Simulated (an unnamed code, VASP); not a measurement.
# Re: VASP beside the unnamed code

The input INCAR:

```
PREC     = Accurate       # precision mode
ENCUT    = 600            # plane-wave cutoff, eV
EDIFF    = 1E-6           # SCF threshold, eV
ISMEAR   = -1             # smearing method
SIGMA    = 0.1            # smearing width, eV
LREAL    = F              # projectors in reciprocal space
LASPH    = T              # aspherical terms in the spheres
NELM     = 120            # most SCF steps
ALGO     = Normal         # electronic algorithm
ISIF     = 2              # what is computed and relaxed
LWAVE    = F              # write WAVECAR
LCHARG   = F              # write CHGCAR
GGA      = CA             # functional
NBANDS   = 14             # bands
GGA_COMPAT= F
```

The input KPOINTS:

```
regular mesh
0
Gamma
  14 14 8
```

File POSCAR:

```
Re
1.0
    2.7391880258      0.0000000000      0.0000000000
   -1.3695940129      2.3722064161      0.0000000000
    0.0000000000      0.0000000000      4.4118668232
Re
2
Direct
    0.3333333333      0.6666666667      0.2500000000
    0.6666666667      0.3333333333      0.7500000000
```

Input for the unnamed code:

```yaml
crystal:
  lattice:
    - [2.7391880258, 0.0, 0.0]
    - [-1.3695940129, 2.3722064161, 0.0]
    - [0.0, 0.0, 4.4118668232]
  atoms:
    - { symbol: Re, position: [0.3333333333, 0.6666666667, 0.25] }
    - { symbol: Re, position: [0.6666666667, 0.3333333333, 0.75] }
hamiltonian:
  xc: lda
  pseudopotentials:
    kind: paw
    paw:
      Re: "pseudopotentials/Re.paw"
basis:
  ecutwfc: 420
  fft_grid_basis: typed
kpoints:
  mp_grid: { grid: [14, 14, 8], shift: [0, 0, 0] }
magnetization:
  spin_polarized: false
scf:
  occupations: { method: fermi_dirac, width: 0.1 }
  lower_state_search: "off"
output:
  stress: true
  write_density: true
  write_potential: true
  elf: true
  volumetric_format: npy
```

Alike in both runs: task single point; functional LDA; k mesh 14 × 14 × 8; occupations fermi-dirac, width 0.1 eV; no spin polarisation.

|  | VASP | unnamed code |
| --- | --- | --- |
| version | VASP 6.6.1 | unnamed code |
| potentials or method | VASP PAW LDA potentials, release 64 (Re), cutoff 600 eV | plane waves (420 eV) with PAW, scalar-relativistic |
| valence electrons in the cell | 14 | 30 |

VASP gave:

* pressure (GPa): 1.8
* traceless stress, the component that is largest in VASP (GPa): 0.33

Problem. Which values does the unnamed code return?

Solution. Pressure (GPa): 0.2; traceless stress, the component that is largest in VASP (GPa): 0.47.

LDA's correlation is that of Perdew and Zunger in VASP and of Perdew and Wang (1992) in the unnamed code. VASP's potentials hold 14 valence electrons a cell and the unnamed code's 30, so a difference there can come from the potentials and not from the codes.

Spin-orbit coupling is off throughout.

Time and hardware:

|  | VASP | unnamed code |
| --- | --- | --- |
| wall time | not given | 1.2 s |
| run on | 1 core | 2 threads |
| processor | Intel Xeon 6975P-C (Granite Rapids) | Intel Xeon 6975P-C (Granite Rapids) |
| launch command | `mpirun -np 1 vasp_std > vasp.out` | `dft run input.yaml --threads 2 --pin off --max-ram 5120MiB --backend cpu --events-out ev --progress --plain --runs-dir out` |

Each run was timed once on a host shared with other jobs, which can slow it. A run may also have computed things that aren't shown. The unnamed code was a development build. These times show the scale of the cost.
